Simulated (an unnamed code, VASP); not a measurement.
**Li2SnHgTe4 in VASP and in the unnamed code**

```
Li Hg Sn Te
1.0
    -3.22555    3.22555    6.35423
     3.22555   -3.22555    6.35423
     3.22555    3.22555   -6.35423
Li Hg Sn Te
2 1 1 4
Direct
  0.00000 0.00000 0.00000
  0.75000 0.25000 0.50000
  0.25000 0.75000 0.50000
  0.50000 0.50000 0.00000
  0.11797 0.61720 0.98451
  0.38280 0.36732 0.50077
  0.63268 0.13345 0.01549
  0.86655 0.88203 0.49923
```

Alike in both runs: task single point; functional PBE; k mesh 4 × 4 × 4; no spin polarisation.

```csv
,VASP,unnamed code
version,VASP 6.6.1,unnamed code
potentials or method,"VASP PAW PBE potentials, release 64 (Li_sv, Hg, Sn_d, Te)","plane waves, PAW"
plane-wave cutoff (eV),520,420
occupations,"gaussian, width 0.01 eV",fixed
valence electrons in the cell,56,104
```

|  | VASP | unnamed code | unnamed code less VASP |
| --- | --- | --- | --- |
| gap on the k mesh at the Fermi level (eV) | 1.02 | 1.02 | +0.005 |
| rms of the force components (eV/Å) | 0.059 | 0.057 | -0.0024 |

Atom by atom the forces differ by 0.004 eV/Å (rms over components). VASP's potentials hold 56 valence electrons a cell and the unnamed code's 104, so a difference there can come from the potentials and not from the codes.

Spin-orbit coupling is off throughout. Noted on VASP's run: the cutoff is under 1.25 times that of the potentials, so the pressure is a little rough.

How long it took:

- unnamed code: 8.3 s of wall time on 2 threads of an Arm Neoverse V2, started by `dft run input.yaml --threads 2 --pin off --max-ram 3686MiB --backend cpu --events-out ev --progress --plain --runs-dir out`.

Each time is that of a single run on a shared host, so it is rough. A run may also have computed things that aren't shown. The unnamed code was a development build.
